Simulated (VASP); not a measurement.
Here is a VASP 6.6.1 calculation.

INCAR

```
ALGO = Normal ; EDIFF = 1E-7
EDIFFG = -0.005 ; ENCUT = 600
GGA = CA ; GGA_COMPAT = F
IBRION = 2 ; ISIF = 3
ISMEAR = -1 ; LASPH = T
LCHARG = F ; LREAL = F
LWAVE = F ; NELM = 120
NELMIN = 4 ; NSW = 60
PREC = Accurate ; SIGMA = 0.1
```

The input KPOINTS:

```
k-points
0
Gamma
  10 10 10
```

The input POSCAR:

```
CoSi2
1.0
    0.0000000000      2.6470344660      2.6470344660
    2.6470344660      0.0000000000      2.6470344660
    2.6470344660      2.6470344660      0.0000000000
Co Si
1 2
Direct
    0.0000000000      0.0000000000      0.0000000000
    0.2500000000      0.2500000000      0.2500000000
    0.7500000000      0.7500000000      0.7500000000
```

Potentials or basis: VASP PAW LDA potentials, release 64 (Co, Si).

The run is started by

```console
$ cat potpaw_LDA.64/Co/POTCAR potpaw_LDA.64/Si/POTCAR > POTCAR
$ mpirun -np 1 vasp_std > vasp.out
```

(1) Predict the relaxed volume.

(2) Predict the space group after relaxing (to 0.1 Å).

(3) Estimate the band gap on the k mesh.

(4) What does it give for the relaxed cell?

## Answers

(1) 12.24 Å³/atom.

(2) Fm-3m (No. 225).

(3) zero (an odd number of electrons rules out a gap without spin polarisation).

(4) a = 3.731 Å, b = 3.731 Å, c = 3.731 Å, α = 60.00°, β = 60.00°, γ = 60.00°.

Caveat: an odd number of electrons without spin polarisation forces a metal; a magnetic or distorted state may lie lower.

The LDA cell relaxation behind this (3 atoms in its input) took 64 s on one MPI rank of Intel Xeon 8481C. The host was shared with other jobs.
